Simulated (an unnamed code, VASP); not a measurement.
**AlC: VASP beside the unnamed code**

Contents of INCAR:

```
ALGO = Normal ; EDIFF = 1E-7
EDIFFG = -0.08 ; ENCUT = 600
GGA = PE ; GGA_COMPAT = False
IBRION = 2 ; ISIF = 3
ISMEAR = 0 ; LASPH = True
LCHARG = False ; LREAL = False
LWAVE = False ; NELM = 120
NELMIN = 4 ; NSW = 36
PREC = Accurate ; SIGMA = 0.2
```

File KPOINTS:

```
k-points
0
Gamma
  6 6 6
```

POSCAR

```
AlC
1.0
    3.2188777100      0.0000000000      0.0000000000
    0.0000000000      3.2188777100      0.0000000000
    0.0000000000      0.0000000000      3.3051564200
Al C
1 1
Direct
    0.0000000000      0.0000000000      0.5607719400
    0.0000000000      0.0000000000      0.1508023600
```

Input for the unnamed code:

```yaml
crystal:
  lattice:
    - [3.21887771, 0.0, 0.0]
    - [0.0, 3.21887771, 0.0]
    - [0.0, 0.0, 3.30515642]
  atoms:
    - { symbol: Al, position: [0.0, 0.0, 0.56077194] }
    - { symbol: C, position: [0.0, 0.0, 0.15080236] }
basis:
  ecutwfc: 420
kpoints:
  mp_grid: { grid: [6, 6, 6] }
hamiltonian:
  xc: pbe
scf:
  occupations: { method: gaussian, width: 0.2 }
  lower_state_search: "off"
output:
  forces: true
  stress: true
  eigenvalues: true
relax:
  adjacent_minimum: "off"
  f_tol: 0.08
  max_steps: 16
  cell: { stress_tol: 0.8 }
```

Alike in both runs: task relaxation of cell and atoms; functional PBE; k mesh 6 × 6 × 6; occupations gaussian, width 0.2 eV; no spin polarisation.

|  | VASP | unnamed code |
| --- | --- | --- |
| version | VASP 6.6.1 | unnamed code |
| potentials or method | VASP PAW PBE potentials, release 64 (Al, C), cutoff 600 eV | scalar-relativistic, plane waves, PAW |
| valence electrons in the cell | 7 | 7 |

|  | VASP | unnamed code | unnamed code less VASP |
| --- | --- | --- | --- |
| gap on the k mesh at the Fermi level, each at its own relaxed structure (eV) | none | none | - |
| relaxed volume (Å³/atom) | 14.51 | 14.66 | +0.158 |
| relaxed cell length with the largest relative difference (Å) | 2.745 | 2.766 | +0.0207 |

A gap of «none» marks a metal or a gap that the smearing closes.

Noted on VASP's run: the volume moved by over 15 %.

Cost of the runs:

|  | VASP | unnamed code |
| --- | --- | --- |
| wall time | not given | 16 s |
| run on | 1 core | 1 thread |
| processor | Intel Xeon 6975P-C (Granite Rapids) | Arm Neoverse V1 |
| launch command | `mpirun -np 1 vasp_std > vasp.out` | `dft run input.yaml --threads 1 --pin off --max-ram 2560MiB --backend cpu --events-out ev --progress --plain --runs-dir out` |

Each run was timed once on a host shared with other jobs, which can slow it. The unnamed code's time covers its whole relaxation, of 10 steps. The unnamed code was a development build. These times show the scale of the cost.
